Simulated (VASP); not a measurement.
Here is a VASP 6.6.1 calculation.

Contents of INCAR:

```
  PREC = Accurate
  ENCUT = 500
  EDIFF = 1E-6
  ISMEAR = 1
  SIGMA = 0.1
  LREAL = False
  LASPH = True
  NELM = 120
  ALGO = Normal
  ISIF = 2
  LWAVE = False
  LCHARG = False
  GGA = PE
  NBANDS = 16
  GGA_COMPAT = False
```

File KPOINTS:

```
Automatic mesh
0
Gamma
  3 3 3
```

Contents of POSCAR:

```
InP
1.0
    0.0000000000      2.9305000000      2.9305000000
    2.9305000000      0.0000000000      2.9305000000
    2.9305000000      2.9305000000      0.0000000000
In P
1 1
Direct
    0.0004768210      0.0002491924     -0.0009063897
    0.2482324512      0.2490762578      0.2533599359
```

Potentials or basis: VASP PAW PBE potentials, release 64 (In_d, P).

Run with:

```console
$ cat potpaw_PBE.64/In_d/POTCAR potpaw_PBE.64/P/POTCAR > POTCAR
$ mpirun -np 1 vasp_std > vasp.out
```

What does it give for the pressure?

4.1 GPa.

Predict the largest force.

0.118 eV/Å.

Stress tensor (GPa, compression positive):
```
 4.15  0.29 -0.17
 0.29  4.15 -0.26
-0.17 -0.26  4.15
```

Caveat: the k points lie up to 0.62 Å⁻¹ apart.

Run time: the PBE single point behind this (2 atoms in its input) needed 8.3 s of wall time on one MPI rank of Intel Xeon 6975P-C (Granite Rapids). The host was shared with other jobs, which can slow a run.
